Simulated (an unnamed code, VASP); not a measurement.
**Two plane-wave programs on AlIn2As2P**

```
Al In P As
1.0
     5.14128    0.00000    0.00000
     0.00000    5.14128    0.00000
     0.00000    0.00000    5.54468
Al In P As
1 2 1 2
Direct
  0.00000 0.00000 0.50000
  0.50000 0.50000 0.25801
  0.50000 0.50000 0.74199
  0.00000 0.00000 0.00000
  0.00000 0.50000 0.00000
  0.50000 0.00000 0.00000
```

Change from the starting cell: species swapped into the PrSi2Mo2C type (P4/mmm, No. 123).

Alike in both runs: task relaxation of cell and atoms; functional PBE; k mesh 8 × 8 × 8; occupations gaussian, width 0.1 eV; no spin polarisation.

|  | VASP | unnamed code |
| --- | --- | --- |
| version | VASP 6.6.1 | unnamed code |
| potentials or method | VASP PAW PBE potentials, release 64 (Al, In_d, P, As) | scalar-relativistic, plane waves, PAW |
| plane-wave cutoff (eV) | 600 | 420 |
| valence electrons in the cell | 44 | 64 |

```tsv
	VASP	unnamed code	unnamed code less VASP
gap on the k mesh at the Fermi level, each at its own relaxed structure (eV)	none	none	-
relaxed volume (Å³/atom)	24.65	24.62	-0.031
relaxed length of the cell vector where the two differ most in proportion (Å)	5.076	5.073	-0.0034
```

A gap of «none» marks a metal or a gap that the smearing closes. VASP's potentials hold 44 valence electrons a cell and the unnamed code's 64, so a difference there can come from the potentials and not from the codes.

How long it took:

|  | VASP | unnamed code |
| --- | --- | --- |
| wall time | not given | 142 s |
| run on | 1 core | 1 thread |
| processor | Intel Xeon Platinum 8488C (Sapphire Rapids) | Intel Xeon Platinum 8259CL (Skylake/Cascade Lake) |
| launch command | `mpirun -np 1 vasp_std > vasp.out` | `dft run input.yaml --threads 1 --pin off --max-ram 2560MiB --backend cpu --events-out ev --progress --plain --runs-dir out` |

Each time is that of a single run on a host shared with other jobs, which can slow it. The unnamed code's time covers its whole relaxation, of 5 steps. The unnamed code was a development build.
